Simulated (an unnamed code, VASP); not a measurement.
# Two plane-wave programs on SiPdRu5

The input INCAR:

```
SYSTEM = SiPdRu5
ALGO = Normal
EDIFF = 1E-6
ENCUT = 500
GGA = PE
GGA_COMPAT = .False.
ISIF = 2
ISMEAR = 0
LASPH = .True.
LCHARG = .False.
LREAL = .False.
LWAVE = .False.
NBANDS = 51
NELM = 120
PREC = Accurate
SIGMA = 0.1
```

The input KPOINTS:

```
k-points
0
Gamma
  4 4 4
  0 0 0
```

POSCAR

```
SiPdRu5
1.0
    3.9333548721      0.0000000000      0.0000000000
    0.0000000000      3.9333548721      0.0000000000
    0.0000000000      0.0000000000      6.5230399181
Si Ru Pd
1 5 1
Direct
    0.0000000000      0.0000000000      0.5000000000
    0.5000000000      0.5000000000      0.0000000000
    0.5000000000      0.0000000000      0.2842204790
    0.0000000000      0.5000000000      0.2842204790
    0.5000000000      0.0000000000      0.7157795210
    0.0000000000      0.5000000000      0.7157795210
    0.0000000000      0.0000000000      0.0000000000
```

Input for the unnamed code:

```yaml
crystal:
  lattice:
    - [3.9333548721, 0.0, 0.0]
    - [0.0, 3.9333548721, 0.0]
    - [0.0, 0.0, 6.5230399181]
  atoms:
    - { symbol: Si, position: [0.0, 0.0, 0.5] }
    - { symbol: Ru, position: [0.5, 0.5, 0.0] }
    - { symbol: Ru, position: [0.5, 0.0, 0.284220479] }
    - { symbol: Ru, position: [0.0, 0.5, 0.284220479] }
    - { symbol: Ru, position: [0.5, 0.0, 0.715779521] }
    - { symbol: Ru, position: [0.0, 0.5, 0.715779521] }
    - { symbol: Pd, position: [0.0, 0.0, 0.0] }
basis:
  ecutwfc: 420
kpoints:
  mp_grid: { grid: [4, 4, 4] }
hamiltonian:
  xc: pbe
scf:
  occupations: { method: gaussian, width: 0.1 }
  lower_state_search: "off"
output:
  forces: true
  stress: true
  eigenvalues: true
```

Change from the starting cell: species swapped into the YbIn5Ir type (P4/mmm, No. 123).

Alike in both runs: task single point; functional PBE; k mesh 4 × 4 × 4; occupations gaussian, width 0.1 eV; no spin polarisation.

|  | VASP | unnamed code |
| --- | --- | --- |
| version | VASP 6.6.1 | unnamed code |
| potentials or method | VASP PAW PBE potentials, release 64 (Si, Ru_pv, Pd), cutoff 500 eV | scalar-relativistic, plane waves, PAW |
| valence electrons in the cell | 84 | 102 |

|  | VASP | unnamed code | unnamed code less VASP |
| --- | --- | --- | --- |
| gap on the k mesh at the Fermi level (eV) | none | none | - |
| pressure (GPa) | -0.2 | -0.1 | +0.08 |
| traceless stress, the component that is largest in VASP (GPa) | -0.18 | -0.18 | 0.000 |
| rms of the force components (eV/Å) | 0.034 | 0.029 | -0.0052 |

Atom by atom the forces differ by 0.005 eV/Å (rms over components). A gap of «none» marks a metal or a gap that the smearing closes. VASP's potentials hold 84 valence electrons a cell and the unnamed code's 102, so a difference there can come from the potentials and not from the codes.

The k mesh is coarse, so the values compare programs but aren't converged.

Run times:

- unnamed code: 14 s of wall time on 1 thread of an Intel Xeon at 2.5 GHz (Skylake/Cascade Lake), started by `dft run input.yaml --threads 1 --pin off --max-ram 2560MiB --backend cpu --events-out ev --progress --plain --runs-dir out`.

Each run was timed once on a host shared with other jobs, which can slow it. A time includes anything else that the run computed. The unnamed code was a development build. These times show the scale of the cost.
